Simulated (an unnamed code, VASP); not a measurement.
## Two plane-wave programs on In3GaAs4

```
CELL_PARAMETERS angstrom
4.29187 0.00000 0.00000
0.00000 4.29187 0.00000
0.00000 0.00000 12.19249
ATOMIC_POSITIONS crystal
In 0.50000 0.50000 0.24153
In 0.50000 0.50000 0.75847
In 0.00000 0.00000 0.50000
Ga 0.00000 0.00000 0.00000
As 0.50000 0.00000 0.11146
As 0.00000 0.50000 0.88854
As 0.00000 0.50000 0.37074
As 0.50000 0.00000 0.62926
```

Alike in both runs: functional PBE; k mesh 8 × 8 × 4; occupations gaussian, width 0.1 eV; no spin polarisation.

The unnamed code relaxed the structure, and its values are those at the end. VASP's run is a single point on that final structure, the one shown.

|  | VASP | unnamed code |
| --- | --- | --- |
| version | VASP 6.6.1 | unnamed code |
| potentials or method | VASP PAW PBE potentials, release 64 (In_d, Ga_d, As) | scalar-relativistic, plane waves, PAW |
| plane-wave cutoff (eV) | 520 | 420 |
| valence electrons in the cell | 72 | 112 |

|  | VASP | unnamed code | unnamed code less VASP |
| --- | --- | --- | --- |
| gap on the k mesh at the Fermi level (eV) | none | none | - |
| pressure (GPa) | 0.1 | 0.0 | -0.07 |

A gap of «none» marks a metal or a gap that the smearing closes. VASP's potentials hold 72 valence electrons a cell and the unnamed code's 112, so a difference there can come from the potentials and not from the codes.

Time and hardware:

- unnamed code: 6.6 min of wall time on 1 thread of an Arm Neoverse V1, started by `dft run input.yaml --threads 1 --pin off --max-ram 2560MiB --backend cpu --events-out ev --progress --plain --runs-dir out`.

Each time is that of a single run on a host shared with other jobs, which can slow it. The unnamed code's time covers its whole relaxation, of 5 steps. The unnamed code was a development build.
